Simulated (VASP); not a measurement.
Write the native input for VASP 6.6.1 that does the following.

- Task: single point
- Functional: PBE
- Potentials or basis: VASP PAW PBE potentials, release 64 (Co, Si)
- Cutoff: 520 eV
- k mesh: 8 × 8 × 8
- Occupations: gaussian, width 0.1 eV
- Spin: no spin polarisation
- Dipole correction: no
- Further INCAR settings: ALGO = Normal; EDIFF = 1e-07; NBANDS = 36

The structure of CoSi lies in POSCAR:

```
CoSi
1.0
    4.4747217063      0.0000000000      0.0000000000
    0.0000000000      4.4747217063      0.0000000000
    0.0000000000      0.0000000000      4.4747217063
Co Si
4 4
Direct
    0.1436092979      0.1436092979      0.1436092979
    0.3563907021      0.8563907021      0.6436092979
    0.6436092979      0.3563907021      0.8563907021
    0.8563907021      0.6436092979      0.3563907021
    0.8427832880      0.8427832880      0.8427832880
    0.6572167120      0.1572167120      0.3427832880
    0.3427832880      0.6572167120      0.1572167120
    0.1572167120      0.3427832880      0.6572167120
```

One way to write it, as run:

INCAR

```
PREC = Accurate
ENCUT = 520
EDIFF = 1E-7
ISMEAR = 0
SIGMA = 0.1
LREAL = False
LASPH = True
NELM = 80
ALGO = Normal
ISIF = 2
LWAVE = False
LCHARG = True
GGA = PE
LELF = True
LVHAR = True
NBANDS = 36
```

KPOINTS

```
Automatic mesh
0
Gamma
  8 8 8
```

Potentials or basis: VASP PAW PBE potentials, release 64 (Co, Si).

Launch:

```console
$ cat potpaw_PBE.64/Co/POTCAR potpaw_PBE.64/Si/POTCAR > POTCAR
$ mpirun -np 1 vasp_std > vasp.out
```

It gave:

```
Pressure               : -6.1 GPa
Largest force          : 0.007 eV/Å
Band gap on the k mesh : zero (bands 26 and 27 overlap by 0.20 eV)
```

Caveat: the cell stands under tension.

Run time: 82 s on 1 thread of AMD EPYC 9R45 96-Core Processor (Zen 5), on a shared host, peak memory 0.23 GiB.
